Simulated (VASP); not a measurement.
# SnO in VASP: a series of runs

SnO is run at these levels: LDA; tasks: single point.

Program: VASP 6.6.1. These are calculated values, not measurements. Logs are shortened: lines on timing, memory, paths and dates and some standing lists are left out, and cuts for length are marked.

## Step 1: The cell of the first run

The cell holds a slab with vacuum, 4 atoms: a = 3.814 Å, b = 3.814 Å, c = 17.301 Å, α = 90.00°, β = 90.00°, γ = 90.00°.

## Step 2: Single point, LDA

File INCAR:

```
PREC = Accurate
ENCUT = 520
EDIFF = 1E-6
ISMEAR = -1
SIGMA = 0.02
LREAL = False
LASPH = True
NELM = 120
ALGO = Normal
ISIF = 2
LWAVE = False
LCHARG = False
GGA = CA
NBANDS = 28
GGA_COMPAT = False
NELMDL = -8
```

File KPOINTS:

```
Automatic mesh
0
Gamma
  7 7 1
```

File POSCAR:

```
SnO
1.0
    3.8136952200      0.0000000000      0.0000000000
    0.0000000000      3.8136952200      0.0000000000
    0.0000000000      0.0000000000     17.3005032938
Sn O
2 2
Direct
    0.5000000000      0.0000000000      0.4335134000
    0.0000000000      0.5000000000      0.5670646179
    0.0000000000      0.0000000000      0.5000000000
    0.5000000000      0.5000000000      0.5000000000
```

Potentials or basis: VASP PAW LDA potentials, release 64 (Sn_d, O).

Run with:

```sh
$ cat potpaw_LDA.64/Sn_d/POTCAR potpaw_LDA.64/O/POTCAR > POTCAR
$ mpirun -np 1 vasp_std > vasp.out
```

OUTCAR:

```text
PREC = Accurate
   ENCUT = 520
   EDIFF = 1E-6
   ISMEAR = -1
   LREAL = False
   LASPH = True
   NELM = 120
   ISIF = 2
   GGA = CA
   NELMDL = -8

 ion  position               nearest neighbor table
   1  0.500  0.000  0.434-   3 2.23   4 2.23   4 2.23   3 2.23   2 3.55   2 3.55   2 3.55   2 3.55

   2  0.000  0.500  0.567-   3 2.23   4 2.23   3 2.23   4 2.23   1 3.55   1 3.55   1 3.55   1 3.55

   3  0.000  0.000  0.500-   1 2.23   1 2.23   2 2.23   2 2.23
   4  0.500  0.500  0.500-   1 2.23   1 2.23   2 2.23   2 2.23

  LATTYP: Found a simple tetragonal cell.
 ALAT       =     3.8136952200
 C/A-ratio  =     4.5364147620

  Lattice vectors:

 A1 = (   3.8136952200,   0.0000000000,   0.0000000000)
 A2 = (   0.0000000000,   3.8136952200,   0.0000000000)
 A3 = (   0.0000000000,   0.0000000000,  17.3005032938)

Analysis of symmetry for initial positions (statically):
=====================================================================
 Subroutine PRICEL returns:
 Original cell was already a primitive cell.

 Routine SETGRP: Setting up the symmetry group for a
 simple tetragonal supercell.

 Subroutine GETGRP returns: Found  8 space group operations
 (whereof  4 operations were pure point group operations)
 out of a pool of 16 trial point group operations.

The static configuration has the point symmetry C_2v.
 The point group associated with its full space group is C_4v.

Analysis of symmetry for dynamics (positions and initial velocities):
=====================================================================
 Subroutine PRICEL returns:
 Original cell was already a primitive cell.

 Routine SETGRP: Setting up the symmetry group for a
 simple tetragonal supercell.

 Subroutine GETGRP returns: Found  8 space group operations
 (whereof  4 operations were pure point group operations)
 out of a pool of 16 trial point group operations.

The dynamic configuration has the point symmetry C_2v.
 The point group associated with its full space group is C_4v.

 Subroutine INISYM returns: Found  8 space group operations
 (whereof  4 operations are pure point group operations),
 and found     1 'primitive' translations

----------------------------------------------------------------------------------------

                                     Primitive cell

  volume of cell :     251.6232

  direct lattice vectors                    reciprocal lattice vectors
     3.813695220  0.000000000  0.000000000     0.262212878  0.000000000  0.000000000
     0.000000000  3.813695220  0.000000000     0.000000000  0.262212878  0.000000000
     0.000000000  0.000000000 17.300503294     0.000000000  0.000000000  0.057801787

  length of vectors
     3.813695220  3.813695220 17.300503294     0.262212878  0.262212878  0.057801787

  position of ions in fractional coordinates (direct lattice)
     0.500000000  0.000000000  0.433513400
     0.000000000  0.500000000  0.567064618
     0.000000000  0.000000000  0.500000000
     0.500000000  0.500000000  0.500000000

  ion indices of the primitive-cell ions
   primitive index   ion index
                 1           1
                 2           2
                 3           3
                 4           4

----------------------------------------------------------------------------------------

 KPOINTS: Automatic mesh

Automatic generation of k-mesh.
 Grid dimensions read from file:
 generate k-points for:    7    7    1

 Generating k-lattice:

  Cartesian coordinates                     Fractional coordinates (reciprocal lattice)
     0.037458983  0.000000000  0.000000000     0.142857143  0.000000000  0.000000000
     0.000000000  0.037458983  0.000000000     0.000000000  0.142857143  0.000000000
     0.000000000  0.000000000  0.057801787     0.000000000  0.000000000  1.000000000

  Length of vectors
     0.037458983  0.037458983  0.057801787

  Shift w.r.t. Gamma in fractional coordinates (k-lattice)
     0.000000000  0.000000000  0.000000000

 Subroutine IBZKPT returns following result:
 ===========================================

 Found     10 irreducible k-points:

 Following reciprocal coordinates:
            Coordinates               Weight
  0.000000  0.000000  0.000000      1.000000
  0.142857  0.000000  0.000000      4.000000
  0.285714  0.000000  0.000000      4.000000
  0.428571  0.000000  0.000000      4.000000
  0.142857  0.142857  0.000000      4.000000
  0.285714  0.142857  0.000000      8.000000
  0.428571  0.142857  0.000000      8.000000
  0.285714  0.285714  0.000000      4.000000
  0.428571  0.285714  0.000000      8.000000
  0.428571  0.428571  0.000000      4.000000
   k-points           NKPTS =     10   k-points in BZ     NKDIM =     10   number of bands    NBANDS=     28
   number of dos      NEDOS =    301   number of ions     NIONS =      4
   total plane-waves  NPLWV = 109760
   dimension x,y,z NGX =    28 NGY =   28 NGZ =  140
   dimension x,y,z NGXF=    56 NGYF=   56 NGZF=  280
   ions per type =               2   2
   NGX,Y,Z   is equivalent  to a cutoff of  12.21, 12.21, 13.45 a.u.
   NGXF,Y,Z  is equivalent  to a cutoff of  24.41, 24.41, 26.91 a.u.
 SYSTEM =  unknown system
   PREC   = accura    normal or accurate (medium, high low for compatibility)
   ISTART =      0    job   : 0-new  1-cont  2-samecut
   ICHARG =      2    charge: 1-file 2-atom 10-const
   ISPIN  =      1    spin polarized calculation?
   LNONCOLLINEAR =      F non collinear calculations
   LSORBIT =      F    spin-orbit coupling
   LASPH  =      T    aspherical Exc in radial PAW
   ENCUT  =  520.0 eV  38.22 Ry    6.18 a.u.   7.09  7.09 32.17*2*pi/ulx,y,z
   NELM   =    120;   NELMIN=  2; NELMDL= -8     # of ELM steps
   EDIFF  = 0.1E-05   stopping-criterion for ELM
   LREAL  =      F    real-space projection
   EDIFFG = 0.1E-04   stopping-criterion for IOM
   NSW    =      0    number of steps for IOM
   IBRION =     -1    ionic relax: 0-MD 1-quasi-New 2-CG
   NFREE  =      0    steps in history (QN), initial steepest desc. (CG)
   ISIF   =      2    stress and relaxation
   ISYM   =      2    0-nonsym 1-usesym 2-fastsym
   POTIM  = 0.5000    time-step for ionic-motion
   TEBEG  =    0.0;   TEEND  =   0.0 temperature during run
   PSTRESS=    0.0 pullay stress
   NELECT =      40.0000    total number of electrons
   NUPDOWN=      -1.0000    fix difference up-down
   EMIN   =  10.00;   EMAX   =-10.00  energy-range for DOS
   EFERMI =   0.00;   METHOD = LEGACY
   ISMEAR =    -1;   SIGMA  =   0.02  broadening in eV -4-tet -1-fermi 0-gaus
   EFERMI_NEDOS =   21; number of points for ismear=-14 and -15
   IALGO  =     38    algorithm
   IMIX   =      4    mixing-type and parameters
     AMIX     =   0.40;   BMIX     =  1.00
     AMIX_MAG =   1.60;   BMIX_MAG =  1.00
  volume/ion in A,a.u.               =      62.91       424.51
  Fermi-wavevector in a.u.,A,eV,Ry     =   0.886839  1.675882 10.700747  0.786483
  Thomas-Fermi vector in A             =   2.008058
   LORBIT       =      0    0 simple, 1 ext, 2 COOP (PROOUT), +10 PAW based schemes
   GGA     = CA    functional components
   LHFCALC =     F    Hartree Fock is set to
   AEXX    =    0.0000 exact exchange contribution
   IVDW    =     0    specifies the selected vdW correction
   LEPSILON=     F    determine dielectric tensor
   LRPA    =     F    only Hartree local field effects (RPA)
 non-spin polarized calculation
  energy-cutoff  :      520.00
  volume of cell :      251.62
 maximum number of plane-waves:      6797
   NGX = 15   NGY = 15   NGZ = 65

 number of electron      39.9999984 magnetization

 Free energy of the ion-electron system (eV)
  ---------------------------------------------------
  ext. energy  EPLUGINS =         0.00000000
  ---------------------------------------------------
  free energy    TOTEN  =       -25.25453140 eV

  energy without entropy =      -25.25453140  energy(sigma->0) =      -25.25453140

 E-fermi :  -1.9639     XC(G=0):  -3.8055

 val. band max:       -2.4677562868   @ k =   0.1429   0.1429   0.0000
 cond. band min:       0.3285747548   @ k =   0.0000   0.0000   0.0000
 fundamental gap:      2.7963310416
 Fermi energy:        -1.9639455653

 k-point     1 :       0.0000    0.0000    0.0000
  band No.  band energies     occupation
      1     -23.0390      2.00000
      2     -22.6367      2.00000
      3     -22.6164      2.00000
      4     -22.6164      2.00000
      5     -22.5820      2.00000
      6     -22.5687      2.00000
[... 20 lines left out ...]
     27       4.2873      0.00000
     28       5.0346      0.00000

 k-point     2 :       0.1429    0.0000    0.0000
  band No.  band energies     occupation
      1     -23.0300      2.00000
      2     -22.6452      2.00000
      3     -22.6167      2.00000
      4     -22.6135      2.00000
      5     -22.5875      2.00000
      6     -22.5865      2.00000
[... 20 lines left out ...]
     27       3.8597      0.00000
     28       4.5751      0.00000

 k-point     3 :       0.2857    0.0000    0.0000
  band No.  band energies     occupation
      1     -23.0044      2.00000
      2     -22.7603      2.00000
      3     -22.6174      2.00000
      4     -22.6004      2.00000
      5     -22.5994      2.00000
      6     -22.5936      2.00000
[... 20 lines left out ...]
     27       3.9939      0.00000
     28       5.2424      0.00000

 k-point     4 :       0.4286    0.0000    0.0000
  band No.  band energies     occupation
      1     -22.9586      2.00000
      2     -22.8792      2.00000
      3     -22.6170      2.00000
      4     -22.6098      2.00000
      5     -22.5919      2.00000
      6     -22.5847      2.00000
[... 20 lines left out ...]
     27       4.9230      0.00000
     28       4.9958      0.00000

 k-point     5 :       0.1429    0.1429    0.0000
  band No.  band energies     occupation
      1     -23.0223      2.00000
      2     -22.6722      2.00000
      3     -22.6286      2.00000
      4     -22.6112      2.00000
      5     -22.6080      2.00000
      6     -22.5751      2.00000
[... 20 lines left out ...]
     27       3.7225      0.00000
     28       4.1969      0.00000

 k-point     6 :       0.2857    0.1429    0.0000
  band No.  band energies     occupation
      1     -23.0011      2.00000
      2     -22.7873      2.00000
      3     -22.6196      2.00000
      4     -22.6090      2.00000
      5     -22.5961      2.00000
      6     -22.5792      2.00000
[... 20 lines left out ...]
     27       4.1551      0.00000
     28       4.3243      0.00000

 k-point     7 :       0.4286    0.1429    0.0000
  band No.  band energies     occupation
      1     -22.9624      2.00000
      2     -22.8928      2.00000
      3     -22.6153      2.00000
      4     -22.6120      2.00000
      5     -22.5845      2.00000
      6     -22.5799      2.00000
[... 20 lines left out ...]
     27       5.1065      0.00000
     28       5.1931      0.00000

 k-point     8 :       0.2857    0.2857    0.0000
  band No.  band energies     occupation
      1     -22.9927      2.00000
      2     -22.8581      2.00000
      3     -22.6123      2.00000
      4     -22.6079      2.00000
      5     -22.5823      2.00000
      6     -22.5764      2.00000
[... 20 lines left out ...]
     27       4.7807      0.00000
     28       4.8499      0.00000

 k-point     9 :       0.4286    0.2857    0.0000
  band No.  band energies     occupation
      1     -22.9734      2.00000
      2     -22.9290      2.00000
      3     -22.6107      2.00000
      4     -22.6025      2.00000
      5     -22.5779      2.00000
      6     -22.5682      2.00000
[... 20 lines left out ...]
     27       5.2732      0.00000
     28       5.5029      0.00000

 k-point    10 :       0.4286    0.4286    0.0000
  band No.  band energies     occupation
      1     -22.9798      2.00000
      2     -22.9651      2.00000
      3     -22.6133      2.00000
      4     -22.5870      2.00000
      5     -22.5799      2.00000
      6     -22.5512      2.00000
[... 20 lines left out ...]
     27       4.7502      0.00000
     28       4.8498      0.00000

------------------------ aborting loop because EDIFF is reached ----------------------------------------

  FORCE on cell =-STRESS in cart. coord.  units (eV):
  Direction    XX          YY          ZZ          XY          YZ          ZX
  --------------------------------------------------------------------------------------
  -------------------------------------------------------------------------------------
  Total       -1.6542818     -1.6542818     -0.3721564      0.0000000      0.0000000      0.0000000
  in kB      -10.5334194    -10.5334194     -2.3696563      0.0000000      0.0000000      0.0000000
  external PRESSURE =      -7.8121650 kB  Pullay stress =       0.0000000 kB

 VOLUME and BASIS-vectors are now :
 -----------------------------------------------------------------------------
  energy-cutoff  :      520.00
  volume of cell :      251.62
      direct lattice vectors                 reciprocal lattice vectors
     3.813695220  0.000000000  0.000000000     0.262212878  0.000000000  0.000000000
     0.000000000  3.813695220  0.000000000     0.000000000  0.262212878  0.000000000
     0.000000000  0.000000000 17.300503294     0.000000000  0.000000000  0.057801787

 POSITION                                       TOTAL-FORCE (eV/Angst)
 -----------------------------------------------------------------------------------
      1.90685      0.00000      7.50000         0.000000      0.000000      0.065162
      0.00000      1.90685      9.81050         0.000000      0.000000     -0.200732
      0.00000      0.00000      8.65025         0.000000      0.000000      0.067785
      1.90685      1.90685      8.65025         0.000000      0.000000      0.067785
 -----------------------------------------------------------------------------------
    total drift:                                0.000000      0.000000     -0.000550

  FREE ENERGIE OF THE ION-ELECTRON SYSTEM (eV)
  ---------------------------------------------------
  free  energy   TOTEN  =       -25.2545314031 eV

  energy  without entropy=      -25.2545314031  energy(sigma->0) =      -25.25453140
```

It took 2.1 min on 1 thread of Intel Xeon (Emerald Rapids), shared host; peak memory 0.28 GiB.

Results:

```
Free energy            : -25.2545 eV
Largest force          : 0.201 eV/Å
Band gap on the k mesh : 2.80 eV (least direct gap 2.84 eV)
```

Forces in eV/Å, atoms in the order of the input:
```
Sn   0.000  0.000  0.065
Sn   0.000  0.000 -0.201
O    0.000  0.000  0.068
O    0.000  0.000  0.068
```

Caveat: there is no dipole correction, which matters where the two faces differ; spin-orbit coupling is left out, which moves the levels of the heavy elements.

## Step 3: Single point, LDA

File INCAR:

```
SYSTEM = SnO
PREC = Accurate ; ENCUT = 520
EDIFF = 1E-6 ; ISMEAR = -1
SIGMA = 0.02 ; LREAL = .FALSE.
LASPH = .TRUE. ; NELM = 120
ALGO = Normal ; ISIF = 2
LWAVE = .FALSE. ; LCHARG = .FALSE.
GGA = CA ; NBANDS = 28
GGA_COMPAT = .FALSE. ; NELMDL = -8
```

File KPOINTS:

```
Automatic mesh
0
G
  7 7 1
  0 0 0
```

Edit POSCAR of step 2 so:

```diff
@@ -9,3 +9,3 @@
     0.5000000000      0.0000000000      0.4335134000
-    0.0000000000      0.5000000000      0.5670646179
+    0.0000000000      0.5000000000      0.5659085821
     0.0000000000      0.0000000000      0.5000000000
```

Potentials or basis: VASP PAW LDA potentials, release 64 (Sn_d, O).

Run with:

```sh
$ cat potpaw_LDA.64/Sn_d/POTCAR potpaw_LDA.64/O/POTCAR > POTCAR
$ mpirun -np 1 vasp_std > vasp.out
```

OUTCAR:

```text
SYSTEM = SnO
   PREC = Accurate
   ENCUT = 520
   EDIFF = 1E-6
   ISMEAR = -1
   LREAL = .FALSE.
   LASPH = .TRUE.
   NELM = 120
   ISIF = 2
   GGA = CA
   NELMDL = -8

 ion  position               nearest neighbor table
   1  0.500  0.000  0.434-   3 2.23   4 2.23   4 2.23   3 2.23   2 3.54   2 3.54   2 3.54   2 3.54

   2  0.000  0.500  0.566-   3 2.22   4 2.22   3 2.22   4 2.22   1 3.54   1 3.54   1 3.54   1 3.54

   3  0.000  0.000  0.500-   2 2.22   2 2.22   1 2.23   1 2.23
   4  0.500  0.500  0.500-   2 2.22   2 2.22   1 2.23   1 2.23
[... 495 lines left out ...]
  Direction    XX          YY          ZZ          XY          YZ          ZX
  --------------------------------------------------------------------------------------
  -------------------------------------------------------------------------------------
  Total       -1.4132853     -1.4132853      0.0539492      0.0000000      0.0000000      0.0000000
  in kB       -8.9989063     -8.9989063      0.3435146      0.0000000      0.0000000      0.0000000
  external PRESSURE =      -5.8847660 kB  Pullay stress =       0.0000000 kB

 VOLUME and BASIS-vectors are now :
 -----------------------------------------------------------------------------
  energy-cutoff  :      520.00
  volume of cell :      251.62
      direct lattice vectors                 reciprocal lattice vectors
     3.813695220  0.000000000  0.000000000     0.262212878  0.000000000  0.000000000
     0.000000000  3.813695220  0.000000000     0.000000000  0.262212878  0.000000000
     0.000000000  0.000000000 17.300503294     0.000000000  0.000000000  0.057801787

 POSITION                                       TOTAL-FORCE (eV/Angst)
 -----------------------------------------------------------------------------------
      1.90685      0.00000      7.50000         0.000000      0.000000      0.015795
      0.00000      1.90685      9.79050         0.000000      0.000000      0.121613
      0.00000      0.00000      8.65025         0.000000      0.000000     -0.068704
      1.90685      1.90685      8.65025         0.000000      0.000000     -0.068704
 -----------------------------------------------------------------------------------
    total drift:                                0.000000      0.000000      0.001189

  FREE ENERGIE OF THE ION-ELECTRON SYSTEM (eV)
  ---------------------------------------------------
  free  energy   TOTEN  =       -25.2553337758 eV

  energy  without entropy=      -25.2553337758  energy(sigma->0) =      -25.25533378
```

OSZICAR:

```text
N       E                     dE             d eps       ncg     rms          rms(c)
DAV:   1     0.377569277547E+03    0.37757E+03   -0.19119E+04   608   0.137E+03
DAV:   2     0.352828602142E+02   -0.34229E+03   -0.33127E+03   640   0.343E+02
DAV:   3    -0.260575779554E+02   -0.61340E+02   -0.60613E+02   700   0.161E+02
[... 16 lines left out ...]
DAV:  20    -0.252552890161E+02   -0.31817E-04   -0.90892E-07   492   0.901E-03    0.211E-03
DAV:  21    -0.252553231612E+02   -0.34145E-04   -0.25154E-06   504   0.149E-02    0.282E-03
DAV:  22    -0.252553295128E+02   -0.63516E-05   -0.38943E-07   516   0.435E-03    0.241E-03
DAV:  23    -0.252553332613E+02   -0.37484E-05   -0.50342E-07   460   0.704E-03    0.398E-04
DAV:  24    -0.252553337758E+02   -0.51453E-06   -0.12353E-07   512   0.210E-03
   1 F= -.25255334E+02 E0= -.25255334E+02  d E =-.765441E-11
```

It took 2 min on 1 thread of Intel Xeon 8481C, shared host; peak memory 0.28 GiB.

Results:

```
Free energy            : -25.2553 eV
Largest force          : 0.122 eV/Å
Band gap on the k mesh : 2.73 eV (least direct gap 2.77 eV)
```

Forces in eV/Å, atoms in the order of the input:
```
Sn   0.000  0.000  0.016
Sn   0.000  0.000  0.122
O    0.000  0.000 -0.069
O    0.000  0.000 -0.069
```

Caveat: there is no dipole correction, which matters where the two faces differ; spin-orbit coupling is left out, which moves the levels of the heavy elements.
